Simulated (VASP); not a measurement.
# BaZnSbCl (P4/nmm) in VASP: settings compared, part 2 of 2

VASP 6.6.1. The steps go on from the part before.

## 3. Single point, PBE

The input, INCAR:

```
ALGO = Normal ; EDIFF = 1E-6
ENCUT = 500 ; GGA = PE
GGA_COMPAT = False ; ISIF = 2
ISMEAR = -1 ; LASPH = True
LCHARG = True ; LELF = True
LREAL = False ; LVHAR = True
LWAVE = False ; NBANDS = 54
NELM = 120 ; PREC = Accurate
SIGMA = 0.1
```

The input, KPOINTS:

```
k-points
0
Gamma
  4 4 2
```

The input, POSCAR:

```
BaZnSbCl
1.0
    4.7021810000      0.0000000000      0.0000000000
    0.0000000000      4.7021810000      0.0000000000
    0.0000000000      0.0000000000     10.3602020000
Ba Cl Zn Sb
2 2 2 2
Direct
    0.7500000000      0.7500000000      0.3507900000
    0.2500000000      0.2500000000      0.6492100000
    0.2500000000      0.7500000000      0.5000000000
    0.7500000000      0.2500000000      0.5000000000
    0.2500000000      0.7500000000      0.0000000000
    0.7500000000      0.2500000000      0.0000000000
    0.2500000000      0.2500000000      0.1660400000
    0.7500000000      0.7500000000      0.8339600000
```

Potentials or basis: VASP PAW PBE potentials, release 64 (Ba_sv, Cl, Zn, Sb_d_GW).

Command:

```bash
> cat potpaw_PBE.64/Ba_sv/POTCAR potpaw_PBE.64/Cl/POTCAR potpaw_PBE.64/Zn/POTCAR potpaw_PBE.64/Sb_d_GW/POTCAR > POTCAR
> mpirun -np 1 vasp_std > vasp.out
```

OUTCAR:

```text
EDIFF = 1E-6
   ENCUT = 500
   GGA = PE
   ISIF = 2
   ISMEAR = -1
   LASPH = True
   LREAL = False
   NELM = 120
   PREC = Accurate

 ion  position               nearest neighbor table
   1  0.750  0.750  0.351-   3 2.81   4 2.81   4 2.81   3 2.81   7 3.84   7 3.84   7 3.84   7 3.84
                             2 4.54   2 4.54   2 4.54   2 4.54
   2  0.250  0.250  0.649-   3 2.81   4 2.81   3 2.81   4 2.81   8 3.84   8 3.84   8 3.84   8 3.84
                             1 4.54   1 4.54   1 4.54   1 4.54
   3  0.250  0.750  0.500-   1 2.81   2 2.81   2 2.81   1 2.81
   4  0.750  0.250  0.500-   1 2.81   2 2.81   1 2.81   2 2.81
   5  0.250  0.750  0.000-   7 2.91   8 2.91   7 2.91   8 2.91
   6  0.750  0.250  0.000-   7 2.91   8 2.91   8 2.91   7 2.91
   7  0.250  0.250  0.166-   5 2.91   6 2.91   5 2.91   6 2.91   1 3.84   1 3.84   1 3.84   1 3.84

   8  0.750  0.750  0.834-   5 2.91   6 2.91   6 2.91   5 2.91   2 3.84   2 3.84   2 3.84   2 3.84

  LATTYP: Found a simple tetragonal cell.
 ALAT       =     4.7021810000
 C/A-ratio  =     2.2032758841

  Lattice vectors:

 A1 = (   4.7021810000,   0.0000000000,   0.0000000000)
 A2 = (   0.0000000000,   4.7021810000,   0.0000000000)
 A3 = (   0.0000000000,   0.0000000000,  10.3602020000)

Analysis of symmetry for initial positions (statically):
=====================================================================
 Subroutine PRICEL returns:
 Original cell was already a primitive cell.

 Routine SETGRP: Setting up the symmetry group for a
 simple tetragonal supercell.

 Subroutine GETGRP returns: Found 16 space group operations
 (whereof  4 operations were pure point group operations)
 out of a pool of 16 trial point group operations.

The static configuration has the point symmetry C_2h.
 The point group associated with its full space group is D_4h.

Analysis of symmetry for dynamics (positions and initial velocities):
=====================================================================
 Subroutine PRICEL returns:
 Original cell was already a primitive cell.

 Routine SETGRP: Setting up the symmetry group for a
 simple tetragonal supercell.

 Subroutine GETGRP returns: Found 16 space group operations
 (whereof  4 operations were pure point group operations)
 out of a pool of 16 trial point group operations.

The dynamic configuration has the point symmetry C_2h.
 The point group associated with its full space group is D_4h.

 Subroutine INISYM returns: Found 16 space group operations
 (whereof  4 operations are pure point group operations),
 and found     1 'primitive' translations

----------------------------------------------------------------------------------------

                                     Primitive cell

  volume of cell :     229.0693

  direct lattice vectors                    reciprocal lattice vectors
     4.702181000  0.000000000  0.000000000     0.212667271  0.000000000  0.000000000
     0.000000000  4.702181000  0.000000000     0.000000000  0.212667271  0.000000000
     0.000000000  0.000000000 10.360202000     0.000000000  0.000000000  0.096523215

  length of vectors
     4.702181000  4.702181000 10.360202000     0.212667271  0.212667271  0.096523215

  position of ions in fractional coordinates (direct lattice)
     0.750000000  0.750000000  0.350790000
     0.250000000  0.250000000  0.649210000
[... 55 lines left out ...]
  0.250000  0.250000  0.500000      4.000000
  0.500000  0.250000  0.500000      4.000000
  0.500000  0.500000  0.500000      1.000000
   k-points           NKPTS =     12   k-points in BZ     NKDIM =     12   number of bands    NBANDS=     54
   number of dos      NEDOS =    301   number of ions     NIONS =      8
   total plane-waves  NPLWV = 103680
   dimension x,y,z NGX =    36 NGY =   36 NGZ =   80
   dimension x,y,z NGXF=    72 NGYF=   72 NGZF=  160
   ions per type =               2   2   2   2
   NGX,Y,Z   is equivalent  to a cutoff of  12.73, 12.73, 12.84 a.u.
   NGXF,Y,Z  is equivalent  to a cutoff of  25.46, 25.46, 25.67 a.u.
 SYSTEM =  unknown system
   PREC   = accura    normal or accurate (medium, high low for compatibility)
   ISTART =      0    job   : 0-new  1-cont  2-samecut
   ICHARG =      2    charge: 1-file 2-atom 10-const
   ISPIN  =      1    spin polarized calculation?
   LNONCOLLINEAR =      F non collinear calculations
   LSORBIT =      F    spin-orbit coupling
   LASPH  =      T    aspherical Exc in radial PAW
   ENCUT  =  500.0 eV  36.75 Ry    6.06 a.u.   8.57  8.57 18.89*2*pi/ulx,y,z
   NELM   =    120;   NELMIN=  2; NELMDL= -5     # of ELM steps
   EDIFF  = 0.1E-05   stopping-criterion for ELM
   LREAL  =      F    real-space projection
   EDIFFG = 0.1E-04   stopping-criterion for IOM
   NSW    =      0    number of steps for IOM
   IBRION =     -1    ionic relax: 0-MD 1-quasi-New 2-CG
   NFREE  =      0    steps in history (QN), initial steepest desc. (CG)
   ISIF   =      2    stress and relaxation
   ISYM   =      2    0-nonsym 1-usesym 2-fastsym
   POTIM  = 0.5000    time-step for ionic-motion
   TEBEG  =    0.0;   TEEND  =   0.0 temperature during run
   PSTRESS=    0.0 pullay stress
   NELECT =      88.0000    total number of electrons
   NUPDOWN=      -1.0000    fix difference up-down
   EMIN   =  10.00;   EMAX   =-10.00  energy-range for DOS
   EFERMI =   0.00;   METHOD = LEGACY
   ISMEAR =    -1;   SIGMA  =   0.10  broadening in eV -4-tet -1-fermi 0-gaus
   EFERMI_NEDOS =   21; number of points for ismear=-14 and -15
   IALGO  =     38    algorithm
   IMIX   =      4    mixing-type and parameters
     AMIX     =   0.40;   BMIX     =  1.00
     AMIX_MAG =   1.60;   BMIX_MAG =  1.00
  volume/ion in A,a.u.               =      28.63       193.23
  Fermi-wavevector in a.u.,A,eV,Ry     =   1.190091  2.248945 19.270150  1.416316
  Thomas-Fermi vector in A             =   2.326183
   LORBIT       =      0    0 simple, 1 ext, 2 COOP (PROOUT), +10 PAW based schemes
   GGA     = PE    functional components
   LHFCALC =     F    Hartree Fock is set to
   AEXX    =    0.0000 exact exchange contribution
   IVDW    =     0    specifies the selected vdW correction
   LEPSILON=     F    determine dielectric tensor
   LRPA    =     F    only Hartree local field effects (RPA)
 non-spin polarized calculation
  energy-cutoff  :      500.00
  volume of cell :      229.07
 maximum number of plane-waves:      5852
 NGX is ok and might be reduce to    36

 number of electron      87.9999924 magnetization

 Free energy of the ion-electron system (eV)
  ---------------------------------------------------
  ext. energy  EPLUGINS =         0.00000000
  ---------------------------------------------------
  free energy    TOTEN  =       -26.23491888 eV

  energy without entropy =      -26.20152979  energy(sigma->0) =      -26.21822433

 E-fermi :   3.6000     XC(G=0):  -9.2302

 val. band max:        3.5503000043   @ k =   0.0000   0.0000   0.0000
 cond. band min:       4.1412619432   @ k =   0.2500   0.0000   0.5000
 fundamental gap:      0.5909619389
 Fermi energy:         3.5999958463

 k-point     1 :       0.0000    0.0000    0.0000
  band No.  band energies     occupation
      1     -24.8445      2.00000
      2     -24.7713      2.00000
      3     -24.6012      2.00000
      4     -24.6008      2.00000
      5     -24.5993      2.00000
      6     -24.5989      2.00000
[... 673 lines left out ...]
     53       8.5715      0.00000
     54       8.6854      0.00000

------------------------ aborting loop because EDIFF is reached ----------------------------------------

  FORCE on cell =-STRESS in cart. coord.  units (eV):
  Direction    XX          YY          ZZ          XY          YZ          ZX
  --------------------------------------------------------------------------------------
  -------------------------------------------------------------------------------------
  Total        7.1105906      7.1105906      5.0283548      0.0000000      0.0000000      0.0000000
  in kB       49.7335374     49.7335374     35.1697747      0.0000000      0.0000000      0.0000000
  external PRESSURE =      44.8789499 kB  Pullay stress =       0.0000000 kB

 VOLUME and BASIS-vectors are now :
 -----------------------------------------------------------------------------
  energy-cutoff  :      500.00
  volume of cell :      229.07
      direct lattice vectors                 reciprocal lattice vectors
     4.702181000  0.000000000  0.000000000     0.212667271  0.000000000  0.000000000
     0.000000000  4.702181000  0.000000000     0.000000000  0.212667271  0.000000000
     0.000000000  0.000000000 10.360202000     0.000000000  0.000000000  0.096523215

 POSITION                                       TOTAL-FORCE (eV/Angst)
 -----------------------------------------------------------------------------------
      3.52664      3.52664      3.63426        -0.000000     -0.000000     -3.382227
      1.17555      1.17555      6.72595         0.000000     -0.000000      3.382227
      1.17555      3.52664      5.18010        -0.000000      0.000000     -0.000000
      3.52664      1.17555      5.18010         0.000000     -0.000000     -0.000000
      1.17555      3.52664      0.00000        -0.000000     -0.000000     -0.000000
      3.52664      1.17555      0.00000        -0.000000      0.000000     -0.000000
      1.17555      1.17555      1.72021        -0.000000     -0.000000     -0.578056
      3.52664      3.52664      8.63999         0.000000     -0.000000      0.578056
 -----------------------------------------------------------------------------------
    total drift:                                0.000000      0.000000      0.000000

  FREE ENERGIE OF THE ION-ELECTRON SYSTEM (eV)
  ---------------------------------------------------
  free  energy   TOTEN  =       -26.2349188763 eV

  energy  without entropy=      -26.2015297923  energy(sigma->0) =      -26.21822433
```

Wall time 1.8 min (1 thread of Intel Xeon 6975P-C (Granite Rapids), shared host); peak memory 0.4 GiB.

Results:

```yaml
Free_energy: -26.2349 eV
Pressure: 4.5 GPa
Largest_force: 3.382 eV/Å
Band_gap_on_the_k_mesh: zero (bands 44 and 45 overlap by 0.07 eV)
```

Forces in eV/Å, atoms in the order of the input:
```
Ba   0.000  0.000 -3.382
Ba   0.000  0.000  3.382
Cl   0.000  0.000  0.000
Cl   0.000  0.000  0.000
Zn   0.000  0.000  0.000
Zn   0.000  0.000  0.000
Sb   0.000  0.000 -0.578
Sb   0.000  0.000  0.578
```

Levels at points of the mesh, in eV from the Fermi level:
```
           k point  band 41  band 42  band 43  band 44  band 45  band 46  band 47  band 48
(0.00, 0.00, 0.00)    -1.63    -0.60    -0.43    -0.05    -0.05     1.16     1.53     1.99
(0.50, 0.00, 0.00)    -1.25    -1.25    -0.70    -0.70     1.16     1.16     2.24     2.24
(0.50, 0.50, 0.00)    -2.21    -2.21    -2.05    -2.05     1.33     1.33     1.72     1.72
(0.00, 0.00, 0.50)    -1.59    -0.98    -0.54    -0.12    -0.12     1.34     1.65     1.99
(0.50, 0.00, 0.50)    -1.13    -1.13    -0.68    -0.68     1.05     1.05     2.48     2.48
(0.50, 0.50, 0.50)    -2.20    -2.20    -1.99    -1.99     1.36     1.36     1.74     1.74
```

Caveat: the cell stands under pressure; semilocal functionals underestimate gaps, and a narrow one can read as zero; spin-orbit coupling is left out, which moves the levels of the heavy elements; forces of over 1 eV/Å act on the atoms, so gaps and moduli don't describe the material at rest.

The gap in the log of VASP goes by the Fermi energy; the results here count the filled bands.